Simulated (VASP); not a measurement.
Write the native input for VASP 6.6.1 that does the following.

```yaml
Task: single point
Functional: PBE
Potentials_or_basis: VASP PAW PBE potentials, release 64 (Zr_sv, O)
Cutoff: 600 eV
k_mesh: 6 × 6 × 2
Occupations: gaussian, width 0.02 eV
Spin: no spin polarisation
Dipole_correction: no
Further_INCAR_settings: ALGO = Normal; EDIFF = 1e-06; NBANDS = 60
```

The structure of ZrO2 lies in POSCAR:

```
ZrO2
1.0
    4.2126025338      0.0000000000      0.0000000000
    0.0000000000      4.2126025338      0.0000000000
    0.0000000000      0.0000000000     11.2446280445
Zr O
4 8
Direct
    0.0000000000      0.0000000000      0.0000000000
    0.0000000000      0.5000000000      0.2500000000
    0.5000000000      0.5000000000      0.5000000000
    0.5000000000      0.0000000000      0.7500000000
    0.5000000000      0.5000000000      0.3026117183
    0.0000000000      0.0000000000      0.1973882817
    0.0000000000      0.5000000000      0.4473882817
    0.0000000000      0.5000000000      0.0526117183
    0.0000000000      0.0000000000      0.8026117183
    0.5000000000      0.5000000000      0.6973882817
    0.5000000000      0.0000000000      0.9473882817
    0.5000000000      0.0000000000      0.5526117183
```

This cell differs from its parent crystal: equal strain along all axes, cell held: +4.5 %, then relaxed in part.

One way to write it, as run:

INCAR

```
SYSTEM = ZrO2
PREC = Accurate
ENCUT = 600
EDIFF = 1E-6
ISMEAR = 0
SIGMA = 0.02
LREAL = .FALSE.
LASPH = .TRUE.
NELM = 120
ALGO = Normal
ISIF = 2
LWAVE = .FALSE.
LCHARG = .TRUE.
GGA = PE
LELF = .TRUE.
LVHAR = .TRUE.
NBANDS = 60
GGA_COMPAT = .FALSE.
```

KPOINTS

```
Automatic mesh
0
G
  6 6 2
  0 0 0
```

Potentials or basis: VASP PAW PBE potentials, release 64 (Zr_sv, O).

Command:

```console
$ cat potpaw_PBE.64/Zr_sv/POTCAR potpaw_PBE.64/O/POTCAR > POTCAR
$ mpirun -np 1 vasp_std > vasp.out
```

Results of the run:

- Pressure: -17.2 GPa
- Largest force: 0.006 eV/Å
- Band gap on the k mesh: 3.46 eV

Caveat: the cell differs from its parent crystal (equal strain along all axes, cell held: +4.5 %, then relaxed in part); the cell stands under tension.

Run time: 9.1 min on 1 thread of Oxide Virtual Turin-like Processor, with other jobs on the host, peak memory 0.42 GiB.
